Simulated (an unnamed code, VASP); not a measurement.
## Two plane-wave programs on Ge

Contents of INCAR:

```
SYSTEM = Ge
  ALGO = Normal
  EDIFF = 1E-6
  EDIFFG = -0.04
  ENCUT = 600
  GGA = PE
  IBRION = 2
  ISIF = 3
  ISMEAR = 0
  LASPH = .TRUE.
  LCHARG = .FALSE.
  LREAL = .FALSE.
  LWAVE = .FALSE.
  NELM = 60
  NSW = 90
  PREC = Accurate
  SIGMA = 0.1
```

Contents of KPOINTS:

```
k-points
0
G
  6 4 4
  0 0 0
```

Contents of POSCAR:

```
Ge
1.0
    2.5896172800      0.0000000000      0.0000000000
    0.0000000000      5.0228912400      0.0000000000
    0.0000000000      0.0000000000      6.8917355800
Ge
5
Direct
    0.5000000000      0.7538350100      0.3161120000
    0.5000000000      0.2461649900      0.3161120000
    0.5000000000      0.7538350100      0.6838880000
    0.5000000000      0.2461649900      0.6838880000
    0.5000000000      0.5000000000      0.0000000000
```

Input for the unnamed code:

```yaml
crystal:
  lattice:
    - [2.58961728, 0.0, 0.0]
    - [0.0, 5.02289124, 0.0]
    - [0.0, 0.0, 6.89173558]
  atoms:
    - { symbol: Ge, position: [0.5, 0.75383501, 0.316112] }
    - { symbol: Ge, position: [0.5, 0.24616499, 0.316112] }
    - { symbol: Ge, position: [0.5, 0.75383501, 0.683888] }
    - { symbol: Ge, position: [0.5, 0.24616499, 0.683888] }
    - { symbol: Ge, position: [0.5, 0.5, 0.0] }
basis:
  ecutwfc: 420
kpoints:
  mp_grid: { grid: [6, 4, 4] }
hamiltonian:
  xc: pbe
scf:
  occupations: { method: gaussian, width: 0.1 }
  lower_state_search: "off"
output:
  forces: true
  stress: true
  eigenvalues: true
relax:
  adjacent_minimum: "off"
  f_tol: 0.04
  max_steps: 70
  cell: { stress_tol: 0.4 }
```

Alike in both runs: task relaxation of cell and atoms; functional PBE; k mesh 6 × 4 × 4; occupations gaussian, width 0.1 eV; no spin polarisation.

|  | VASP | unnamed code |
| --- | --- | --- |
| version | VASP 6.6.1 | unnamed code |
| potentials or method | VASP PAW PBE potentials, release 64 (Ge_d), cutoff 600 eV | scalar-relativistic, plane waves, PAW |
| valence electrons in the cell | 70 | 70 |

```csv
,VASP,unnamed code,unnamed code less VASP
"gap on the k mesh at the Fermi level, each at its own relaxed structure (eV)",none,none,-
relaxed volume (Å³/atom),21.64,21.64,+0.003
relaxed cell length with the largest relative difference (Å),7.358,7.090,-0.2682
```

A gap of «none» marks a metal or a gap that the smearing closes.

The k mesh is coarse, so the values compare programs but aren't converged. Noted on VASP's run: the volume moved by over 15 %.

Cost of the runs:

|  | unnamed code | VASP |
| --- | --- | --- |
| wall time | 126 s | not given |
| run on | 1 thread | 1 core |
| processor | Arm Neoverse V1 | AMD EPYC 9R45 (Zen 5) |
| launch command | `dft run input.yaml --threads 1 --pin off --max-ram 2560MiB --backend cpu --events-out ev --progress --plain --runs-dir out` | `mpirun -np 1 vasp_std > vasp.out` |

Each run was timed once on a shared host, so it is rough. The unnamed code's time covers its whole relaxation, of 14 steps. The unnamed code was a development build. These times show the scale of the cost.
